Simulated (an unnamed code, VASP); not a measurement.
# Two plane-wave programs on CaZr2N2

```
Ca Zr N
1.0
     3.40103    0.00000    0.00000
     0.00000    3.40103    0.00000
     0.00000    0.00000    8.74170
Ca Zr N
1 2 2
Direct
  0.00000 0.00000 0.50000
  0.50000 0.50000 0.81181
  0.50000 0.50000 0.18819
  0.00000 0.50000 0.31621
  0.50000 0.00000 0.68379
```

Alike in both runs: task relaxation of cell and atoms; functional PBE; k mesh 12 × 12 × 4; occupations gaussian, width 0.1 eV; no spin polarisation.

```csv
,VASP,unnamed code
version,VASP 6.6.1,unnamed code
potentials or method,"VASP PAW PBE potentials, release 64 (Ca_sv, Zr_sv, N)","scalar-relativistic, plane waves, PAW"
plane-wave cutoff (eV),600,420
valence electrons in the cell,44,44
```

The unnamed code gave:

```
gap on the k mesh at the Fermi level, each at its own relaxed structure (eV)  : none
relaxed volume (Å³/atom)                                                      : 20.17
relaxed length of the cell vector where the two differ most in proportion (Å) : 8.733
```

Which values does VASP return?

gap on the k mesh at the Fermi level, each at its own relaxed structure (eV): none; relaxed volume (Å³/atom): 20.18; relaxed length of the cell vector where the two differ most in proportion (Å): 8.743.

A gap of «none» marks a metal or a gap that the smearing closes.

Cost of the runs:

- unnamed code: 256 s of wall time on 1 thread of an Intel Xeon at 2.5 GHz (Skylake/Cascade Lake), started by `dft run input.yaml --threads 1 --pin off --max-ram 2560MiB --backend cpu --events-out ev --progress --plain --runs-dir out`.

Each run was timed once on a host shared with other jobs, which can slow it. The unnamed code's time covers its whole relaxation, of 6 steps. The unnamed code was a development build.
